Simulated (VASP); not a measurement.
Set up this calculation in VASP 6.6.1, as the native input.

| Quantity | Value |
| --- | --- |
| Task | single point |
| Functional | PBE |
| Dispersion | D4 |
| Potentials or basis | VASP PAW PBE potentials, release 64 (Sn_d, Se) |
| Cutoff | 500 eV |
| k mesh | 12 × 12 × 4 |
| Occupations | gaussian, width 0.02 eV |
| Spin | no spin polarisation |
| Dipole correction | no |
| Further INCAR settings | ALGO = Normal; EDIFF = 1e-06; NBANDS = 20 |

The structure of SnSe2 lies in POSCAR:

```
SnSe2
1.0
    3.7168053004      0.0009452489      0.0000000000
   -1.8575414047      3.3828865725      0.0000000000
    0.0000000000      0.0000000000      7.1307638869
Sn Se
1 2
Direct
    0.0000000000      0.0000000000      0.0000000000
    0.6684625866      0.3369978177      0.7736711961
    0.3315374134      0.6630021823      0.2263288039
```

These files were run (other wordings do the same):

INCAR

```
PREC = Accurate
ENCUT = 500
EDIFF = 1E-6
ISMEAR = 0
SIGMA = 0.02
LREAL = False
LASPH = True
NELM = 120
ALGO = Normal
ISIF = 2
LWAVE = False
LCHARG = False
GGA = PE
IVDW = 13
NBANDS = 20
GGA_COMPAT = False
```

KPOINTS

```
regular mesh
0
Gamma
  12 12 4
```

Potentials or basis: VASP PAW PBE potentials, release 64 (Sn_d, Se).

The run is started by

```console
$ cat potpaw_PBE.64/Sn_d/POTCAR potpaw_PBE.64/Se/POTCAR > POTCAR
$ mpirun -np 1 vasp_std > vasp.out
```

Results of the run:

```yaml
Pressure: -0.5 GPa
Largest_force: 0.008 eV/Å
Band_gap_on_the_k_mesh: 0.37 eV (least direct gap 0.99 eV)
Dispersion_energy_per_atom: -0.346 eV
```

Caveat: semilocal functionals underestimate gaps, and a narrow one can read as zero; spin-orbit coupling is left out, which moves the levels of the heavy elements.

It took 6.7 min on 1 thread of Oxide Virtual Turin-like Processor, on a shared host, peak memory 0.53 GiB.
